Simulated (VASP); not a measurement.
# As2Pb3 (an interface model) in VASP: single point with LDA

Aim: the single point of As2Pb3 (an interface model) with LDA.

All numbers are computed with VASP 6.6.1; they aren't measurements. Logs are shortened: lines on timing, memory, paths and dates and some standing lists are left out, and cuts for length are marked.

## Step 1: The cell of the first run

The cell holds layers of an interface, 5 atoms: a = 3.513 Å, b = 3.513 Å, c = 23.737 Å, α = 90.00°, β = 90.00°, γ = 120.00°.

## Step 2: Single point, LDA

Input file INCAR:

```
SYSTEM = As2Pb3
PREC = Accurate ; ENCUT = 400
EDIFF = 1E-6 ; ISMEAR = 1
SIGMA = 0.1 ; LREAL = .FALSE.
LASPH = .TRUE. ; NELM = 120
ALGO = Normal ; ISIF = 2
LWAVE = .FALSE. ; LCHARG = .TRUE.
LDIPOL = .TRUE. ; IDIPOL = 3
DIPOL = 0.5 0.5 0.516 ; GGA = CA
LELF = .TRUE. ; LVHAR = .TRUE.
LVACPOTAV = .TRUE. ; NBANDS = 34
GGA_COMPAT = .FALSE. ; NELMDL = -8
```

Input file KPOINTS:

```
Automatic mesh
0
G
  8 8 1
  0 0 0
```

Input file POSCAR:

```
As2Pb3
1.0
    3.5128967815      0.0000000000      0.0000000000
   -1.7564483908      3.0422578537      0.0000000000
    0.0000000000      0.0000000000     23.7373686138
Pb As
3 2
Direct
    0.0000000000      0.0000000000      0.2948936807
    0.6666666667      0.3333333333      0.4051337036
    0.3333333333      0.6666666667      0.5216736873
    0.3333333333      0.6666666667      0.6508817911
    1.0000000000      0.0000000000      0.7088132136
```

Potentials or basis: VASP PAW LDA potentials, release 64 (Pb_d, As).

Launch:

```bash
cat potpaw_LDA.64/Pb_d/POTCAR potpaw_LDA.64/As/POTCAR > POTCAR
mpirun -np 1 vasp_std > vasp.out
```

OUTCAR:

```text
SYSTEM = As2Pb3
   PREC = Accurate
   ENCUT = 400
   EDIFF = 1E-6
   ISMEAR = 1
   LREAL = .FALSE.
   LASPH = .TRUE.
   NELM = 120
   ISIF = 2
   GGA = CA
   NELMDL = -8

 ion  position               nearest neighbor table
   1  0.000  0.000  0.295-   2 3.31   2 3.31   2 3.31
   2  0.667  0.333  0.405-   1 3.31   1 3.31   1 3.31   3 3.43   3 3.43   3 3.43
   3  0.333  0.667  0.522-   4 3.07   2 3.43   2 3.43   2 3.43
   4  0.333  0.667  0.651-   5 2.45   5 2.45   5 2.45   3 3.07
   5  0.000  0.000  0.709-   4 2.45   4 2.45   4 2.45

  LATTYP: Found a hexagonal cell.
 ALAT       =     3.5128967815
 C/A-ratio  =     6.7572063998

  Lattice vectors:

 A1 = (   3.5128967815,   0.0000000000,   0.0000000000)
 A2 = (  -1.7564483908,   3.0422578537,   0.0000000000)
 A3 = (   0.0000000000,   0.0000000000,  23.7373686138)

Analysis of symmetry for initial positions (statically):
=====================================================================
 Subroutine PRICEL returns:
 Original cell was already a primitive cell.

 Routine SETGRP: Setting up the symmetry group for a
 hexagonal supercell.

 Subroutine GETGRP returns: Found  6 space group operations
 (whereof  6 operations were pure point group operations)
 out of a pool of 24 trial point group operations.

The static configuration has the point symmetry C_3v.

Analysis of symmetry for dynamics (positions and initial velocities):
=====================================================================
 Subroutine PRICEL returns:
 Original cell was already a primitive cell.

 Routine SETGRP: Setting up the symmetry group for a
 hexagonal supercell.

 Subroutine GETGRP returns: Found  6 space group operations
 (whereof  6 operations were pure point group operations)
 out of a pool of 24 trial point group operations.

The dynamic configuration has the point symmetry C_3v.

 Subroutine INISYM returns: Found  6 space group operations
 (whereof  6 operations are pure point group operations),
 and found     1 'primitive' translations

----------------------------------------------------------------------------------------

                                     Primitive cell

  volume of cell :     253.6845

  direct lattice vectors                    reciprocal lattice vectors
     3.512896781  0.000000000  0.000000000     0.284665352  0.164351618  0.000000000
    -1.756448391  3.042257854  0.000000000     0.000000000  0.328703236  0.000000000
     0.000000000  0.000000000 23.737368614     0.000000000  0.000000000  0.042127669

  length of vectors
     3.512896781  3.512896782 23.737368614     0.328703236  0.328703236  0.042127669

  position of ions in fractional coordinates (direct lattice)
     0.000000000  0.000000000  0.294893681
     0.666666667  0.333333333  0.405133704
     0.333333333  0.666666667  0.521673687
     0.333333333  0.666666667  0.650881791
     0.000000000  0.000000000  0.708813214

  ion indices of the primitive-cell ions
   primitive index   ion index
                 1           1
                 2           2
                 3           3
                 4           4
                 5           5

----------------------------------------------------------------------------------------

 KPOINTS: Automatic mesh

Automatic generation of k-mesh.
 Grid dimensions read from file:
 generate k-points for:    8    8    1

 Generating k-lattice:

  Cartesian coordinates                     Fractional coordinates (reciprocal lattice)
     0.035583169  0.020543952  0.000000000     0.125000000  0.000000000  0.000000000
     0.000000000  0.041087904  0.000000000     0.000000000  0.125000000  0.000000000
     0.000000000  0.000000000  0.042127669     0.000000000  0.000000000  1.000000000

  Length of vectors
     0.041087904  0.041087904  0.042127669

  Shift w.r.t. Gamma in fractional coordinates (k-lattice)
     0.000000000  0.000000000  0.000000000

 Subroutine IBZKPT returns following result:
 ===========================================

 Found     10 irreducible k-points:

 Following reciprocal coordinates:
            Coordinates               Weight
  0.000000  0.000000  0.000000      1.000000
  0.125000  0.000000  0.000000      6.000000
  0.250000  0.000000  0.000000      6.000000
  0.375000  0.000000  0.000000      6.000000
  0.500000  0.000000  0.000000      3.000000
  0.125000  0.125000  0.000000      6.000000
  0.250000  0.125000  0.000000     12.000000
  0.375000  0.125000  0.000000     12.000000
  0.250000  0.250000  0.000000      6.000000
  0.375000  0.250000  0.000000      6.000000
   k-points           NKPTS =     10   k-points in BZ     NKDIM =     10   number of bands    NBANDS=     34
   number of dos      NEDOS =    301   number of ions     NIONS =      5
   total plane-waves  NPLWV =  92160
   dimension x,y,z NGX =    24 NGY =   24 NGZ =  160
   dimension x,y,z NGXF=    48 NGYF=   48 NGZF=  320
   ions per type =               3   2
   NGX,Y,Z   is equivalent  to a cutoff of  11.36, 11.36, 11.21 a.u.
   NGXF,Y,Z  is equivalent  to a cutoff of  22.72, 22.72, 22.41 a.u.
 SYSTEM =  As2Pb3
   PREC   = accura    normal or accurate (medium, high low for compatibility)
   ISTART =      0    job   : 0-new  1-cont  2-samecut
   ICHARG =      2    charge: 1-file 2-atom 10-const
   ISPIN  =      1    spin polarized calculation?
   LNONCOLLINEAR =      F non collinear calculations
   LSORBIT =      F    spin-orbit coupling
   LASPH  =      T    aspherical Exc in radial PAW
   ENCUT  =  400.0 eV  29.40 Ry    5.42 a.u.   5.73  5.73 38.71*2*pi/ulx,y,z
   NELM   =    120;   NELMIN=  2; NELMDL= -8     # of ELM steps
   EDIFF  = 0.1E-05   stopping-criterion for ELM
   LREAL  =      F    real-space projection
   EDIFFG = 0.1E-04   stopping-criterion for IOM
   NSW    =      0    number of steps for IOM
   IBRION =     -1    ionic relax: 0-MD 1-quasi-New 2-CG
   NFREE  =      0    steps in history (QN), initial steepest desc. (CG)
   ISIF   =      2    stress and relaxation
   ISYM   =      2    0-nonsym 1-usesym 2-fastsym
   POTIM  = 0.5000    time-step for ionic-motion
   TEBEG  =    0.0;   TEEND  =   0.0 temperature during run
   PSTRESS=    0.0 pullay stress
   NELECT =      52.0000    total number of electrons
   NUPDOWN=      -1.0000    fix difference up-down
   EMIN   =  10.00;   EMAX   =-10.00  energy-range for DOS
   EFERMI =   0.00;   METHOD = LEGACY
   ISMEAR =     1;   SIGMA  =   0.10  broadening in eV -4-tet -1-fermi 0-gaus
   EFERMI_NEDOS =   21; number of points for ismear=-14 and -15
   IALGO  =     38    algorithm
   IMIX   =      4    mixing-type and parameters
     AMIX     =   0.40;   BMIX     =  1.00
     AMIX_MAG =   1.60;   BMIX_MAG =  1.00
  volume/ion in A,a.u.               =      50.74       342.39
  Fermi-wavevector in a.u.,A,eV,Ry     =   0.965261  1.824078 12.676932  0.931728
  Thomas-Fermi vector in A             =   2.094962
   LORBIT       =      0    0 simple, 1 ext, 2 COOP (PROOUT), +10 PAW based schemes
   GGA     = CA    functional components
   LHFCALC =     F    Hartree Fock is set to
   AEXX    =    0.0000 exact exchange contribution
   IVDW    =     0    specifies the selected vdW correction
   LEPSILON=     F    determine dielectric tensor
   LRPA    =     F    only Hartree local field effects (RPA)
 non-spin polarized calculation
 Methfessel and Paxton  Order N= 1 SIGMA  =   0.10
  energy-cutoff  :      400.00
  volume of cell :      253.68
 maximum number of plane-waves:      4644
 NGX is ok and might be reduce to    24
   NGX = 11   NGY = 11   NGZ = 77

 dipolmoment           0.000000      0.000000     -0.047800 electrons x Angstroem

 number of electron      52.0000024 magnetization

 dipolmoment           0.000000      0.000000      0.019943 electrons x Angstroem

 Free energy of the ion-electron system (eV)
  ---------------------------------------------------
  ext. energy  EPLUGINS =         0.00000000
  ---------------------------------------------------
  free energy    TOTEN  =       -22.87998749 eV

  energy without entropy =      -22.87130362  energy(sigma->0) =      -22.87709287

 E-fermi :   1.7197     XC(G=0):  -6.0674

 val. band max:        1.2491924182   @ k =   0.3750   0.0000   0.0000
 cond. band min:       1.7363006574   @ k =   0.2500   0.0000   0.0000
 fundamental gap:      0.4871082392
 Fermi energy:         1.7197300423

 k-point     1 :       0.0000    0.0000    0.0000
  band No.  band energies     occupation
      1     -15.5755      2.00000
      2     -15.5545      2.00000
      3     -15.5360      2.00000
      4     -15.5360      2.00000
      5     -15.5095      2.00000
      6     -15.5095      2.00000
[... 26 lines left out ...]
     33       6.9577      0.00000
     34       7.4104      0.00000

 k-point     2 :       0.1250    0.0000    0.0000
  band No.  band energies     occupation
      1     -15.5821      2.00000
      2     -15.5573      2.00000
      3     -15.5189      2.00000
      4     -15.5184      2.00000
      5     -15.5037      2.00000
      6     -15.4896      2.00000
[... 26 lines left out ...]
     33       6.0847      0.00000
     34       6.4592      0.00000

 k-point     3 :       0.2500    0.0000    0.0000
  band No.  band energies     occupation
      1     -15.6275      2.00000
      2     -15.5644      2.00000
      3     -15.5241      2.00000
      4     -15.5065      2.00000
      5     -15.5004      2.00000
      6     -15.4757      2.00000
[... 26 lines left out ...]
     33       5.8470      0.00000
     34       6.2025      0.00000
[... 186 lines left out ...]
 k-point     9 :       0.2500    0.2500    0.0000
  band No.  band energies     occupation
      1     -15.6019      2.00000
      2     -15.5955      2.00000
      3     -15.5370      2.00000
      4     -15.5113      2.00000
      5     -15.4605      2.00000
      6     -15.4486      2.00000
[... 26 lines left out ...]
     33       4.6617      0.00000
     34       5.5483      0.00000

 k-point    10 :       0.3750    0.2500    0.0000
  band No.  band energies     occupation
      1     -15.6147      2.00000
      2     -15.5809      2.00000
      3     -15.5526      2.00000
      4     -15.5013      2.00000
      5     -15.4617      2.00000
      6     -15.4360      2.00000
[... 26 lines left out ...]
     33       4.8408      0.00000
     34       4.9838      0.00000

------------------------ aborting loop because EDIFF is reached ----------------------------------------

  FORCE on cell =-STRESS in cart. coord.  units (eV):
  Direction    XX          YY          ZZ          XY          YZ          ZX
  --------------------------------------------------------------------------------------
  -------------------------------------------------------------------------------------
  Total       -0.6811119     -0.6811119      0.1565287      0.0000000      0.0000000     -0.0000000
  in kB       -4.3016499     -4.3016499      0.9885770      0.0000000      0.0000000     -0.0000000
  external PRESSURE =      -2.5382409 kB  Pullay stress =       0.0000000 kB

 VOLUME and BASIS-vectors are now :
 -----------------------------------------------------------------------------
  energy-cutoff  :      400.00
  volume of cell :      253.68
      direct lattice vectors                 reciprocal lattice vectors
     3.512896781  0.000000000  0.000000000     0.284665352  0.164351618  0.000000000
    -1.756448391  3.042257854  0.000000000     0.000000000  0.328703236  0.000000000
     0.000000000  0.000000000 23.737368614     0.000000000  0.000000000  0.042127669

 POSITION                                       TOTAL-FORCE (eV/Angst)
 -----------------------------------------------------------------------------------
      0.00000      0.00000      7.00000        -0.000000      0.000000     -0.010043
      1.75645      1.01409      9.61681        -0.000000     -0.000000      0.003335
     -0.00000      2.02817     12.38316        -0.000000      0.000000      0.005416
     -0.00000      2.02817     15.45022         0.000000      0.000000     -0.119093
      0.00000      0.00000     16.82536         0.000000      0.000000      0.120384
 -----------------------------------------------------------------------------------
    total drift:                                0.000000      0.000000      0.000054

  FREE ENERGIE OF THE ION-ELECTRON SYSTEM (eV)
  ---------------------------------------------------
  free  energy   TOTEN  =       -22.8799874884 eV

  energy  without entropy=      -22.8713036233  energy(sigma->0) =      -22.87709287

 vacuum level on the upper side and lower side of the slab         5.858         5.520
```

Run time: 1.9 min. Hardware: 1 thread of Intel Xeon 8481C, shared host; peak memory 0.25 GiB.

Results:

- Free energy: -22.8800 eV
- Largest force: 0.120 eV/Å
- Band gap on the k mesh: zero (bands 26 and 27 overlap by 2.50 eV)

Forces on the atoms (eV/Å):
```
Pb   0.000  0.000 -0.010
Pb   0.000  0.000  0.003
Pb   0.000  0.000  0.005
As   0.000  0.000 -0.119
As   0.000  0.000  0.120
```

Levels at points of the mesh, in eV from the Fermi level:
```tsv
k point	band 23	band 24	band 25	band 26	band 27	band 28	band 29	band 30
(0.00, 0.00, 0.00)	-1.38	-1.38	0.16	1.24	2.18	2.18	3.17	3.84
(0.50, 0.00, 0.00)	-3.43	-3.41	-2.82	-2.48	0.18	0.79	1.35	1.83
```

Caveat: spin-orbit coupling is left out, which moves the levels of the heavy elements.

The gap in the log of VASP goes by the Fermi energy; the results here count the filled bands.